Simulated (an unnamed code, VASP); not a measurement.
# Two plane-wave programs on Rb2MgGaC6N6

```xyz
16
Lattice="0.0000 5.1350 5.1350 5.1350 0.0000 5.1350 5.1350 5.1350 0.0000" Properties=species:S:1:pos:R:3 pbc="T T T"
Rb    2.5675    2.5675    2.5675
Rb    7.7025    7.7025    7.7025
Mg    0.0000    0.0000    0.0000
Ga    5.1350    5.1350    5.1350
C     1.9800    5.1350    5.1350
C     5.1350    1.9800    5.1350
C     5.1350    5.1350    1.9800
C     8.2900    5.1350    5.1350
C     5.1350    8.2900    5.1350
C     5.1350    5.1350    8.2900
N     3.1500    5.1350    5.1350
N     5.1350    3.1500    5.1350
N     5.1350    5.1350    3.1500
N     7.1200    5.1350    5.1350
N     5.1350    7.1200    5.1350
N     5.1350    5.1350    7.1200
```

Alike in both runs: task relaxation of cell and atoms; functional PBE; k mesh 4 × 4 × 4; occupations gaussian, width 0.1 eV; no spin polarisation.

```csv
,VASP,unnamed code
version,VASP 6.6.1,unnamed code
potentials or method,"VASP PAW PBE potentials, release 64 (Rb_sv, Mg, Ga_d, C, N)","scalar-relativistic, plane waves, PAW"
plane-wave cutoff (eV),600,420
valence electrons in the cell,87,95
```

VASP gave:

```
gap on the k mesh at the Fermi level, each at its own relaxed structure (eV)  : none
relaxed volume (Å³/atom)                                                      : 20.28
relaxed length of the cell vector where the two differ most in proportion (Å) : 7.713
```

What did the unnamed code give for the same quantities?

gap on the k mesh at the Fermi level, each at its own relaxed structure (eV): none; relaxed volume (Å³/atom): 20.29; relaxed length of the cell vector where the two differ most in proportion (Å): 7.714.

A gap of «none» marks a metal or a gap that the smearing closes. VASP's potentials hold 87 valence electrons a cell and the unnamed code's 95, so a difference there can come from the potentials and not from the codes.

Noted on VASP's run: the volume moved by over 15 %.

Run times:

- unnamed code: 32 s of wall time on 1 thread of an AMD EPYC 9R45 (Zen 5), started by `dft run input.yaml --threads 1 --pin off --max-ram 2560MiB --backend cpu --events-out ev --progress --plain --runs-dir out`.

Each time is that of a single run on a shared host, so it is rough. The unnamed code's time covers its whole relaxation, of 7 steps. The unnamed code was a development build. These times show the scale of the cost.
